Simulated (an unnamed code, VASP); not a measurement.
**LiSc: VASP beside the unnamed code**

```
Li Sc
1.0
     3.35121    0.00000    0.00000
     0.00000    3.35121    0.00000
     0.00000    0.00000    3.35121
Li Sc
1 1
Direct
  0.00000 0.00000 0.00000
  0.50000 0.50000 0.50000
```

Alike in both runs: task relaxation of cell and atoms; functional PBE; k mesh 11 × 11 × 11; occupations fermi-dirac, width 0.05 eV; no spin polarisation.

```csv
,VASP,unnamed code
version,VASP 6.6.1,unnamed code
potentials or method,"VASP PAW PBE potentials, release 64 (Li_sv, Sc_sv)","PAW with the unnamed code's default frozen-core files, scalar-relativistic"
plane-wave cutoff (eV),600,420
valence electrons in the cell,14,14
```

The unnamed code gave:

| Property | Result |
| --- | --- |
| relaxed volume (Å³/atom) | 21.19 |
| relaxed length of the cell vector where the two differ most in proportion (Å) | 3.487 |

What did VASP give for the same quantities?

Relaxed volume (Å³/atom): 21.21; relaxed length of the cell vector where the two differ most in proportion (Å): 3.488.

Noted on VASP's run: the cutoff is under 1.25 times that of the potentials, so the pressure is a little rough.

Time and hardware:

|  | VASP | unnamed code |
| --- | --- | --- |
| wall time | not given | 14 s |
| run on | 1 core | 1 thread |
| processor | Intel Xeon Platinum 8488C (Sapphire Rapids) | AMD EPYC (Zen 3) |
| launch command | `mpirun -np 1 vasp_std > vasp.out` | `dft run input.yaml --threads 1 --pin off --max-ram 2048MiB --backend cpu --events-out ev --progress --plain --runs-dir out` |

Each run was timed once on a host shared with other jobs, which can slow it. The unnamed code's time covers its whole relaxation, of 5 steps. The unnamed code was a development build.
